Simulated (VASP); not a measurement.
Write the native input for VASP 6.6.1 that does the following.

```yaml
Task: single point
Functional: PBEsol
Potentials_or_basis: VASP PAW PBE potentials, release 64 (H, Br)
Cutoff: 500 eV
k_mesh: 6 × 6 × 4
Occupations: gaussian, width 0.05 eV
Spin: no spin polarisation
Dipole_correction: no
Further_INCAR_settings: ALGO = Normal; EDIFF = 1e-06; NBANDS = 16
```

The structure of HBr lies in POSCAR:

```
HBr
1.0
    3.2130000000     -2.8560000000      0.0000000000
    3.2130000000      2.8560000000      0.0000000000
    0.0000000000      0.0000000000      5.8947000000
H Br
2 2
Direct
    0.9250000000      0.0750000000      0.8210000000
    0.0750000000      0.9250000000      0.3210000000
    0.7500000000      0.2500000000      0.0000000000
    0.2500000000      0.7500000000      0.5000000000
```

This cell differs from its parent crystal: strain +0.050 along x and y, +0.050 along z.

One way to write it, as run:

INCAR

```
PREC = Accurate
ENCUT = 500
EDIFF = 1E-6
ISMEAR = 0
SIGMA = 0.05
LREAL = F
LASPH = T
NELM = 120
ALGO = Normal
ISIF = 2
LWAVE = F
LCHARG = F
GGA = PS
NBANDS = 16
GGA_COMPAT = F
```

KPOINTS

```
Automatic mesh
0
Gamma
  6 6 4
```

Potentials or basis: VASP PAW PBE potentials, release 64 (H, Br).

Command:

```bash
$ cat potpaw_PBE.64/H/POTCAR potpaw_PBE.64/Br/POTCAR > POTCAR
$ mpirun -np 1 vasp_std > vasp.out
```

Results of the run:

The pressure is -0.7 GPa, the largest force is 0.136 eV/Å and the band gap on the k mesh is 4.40 eV.

Caveat: the cell differs from its parent crystal (strain +0.050 along x and y, +0.050 along z); this functional lacks dispersion, which holds the molecules together, so the pressure and a relaxed volume are unreliable; the PAW data sets were made with another functional, which shifts forces and pressure a little.

Wall time 38 s on 1 thread of Intel Xeon 8481C, on a shared host, peak memory 0.23 GiB.
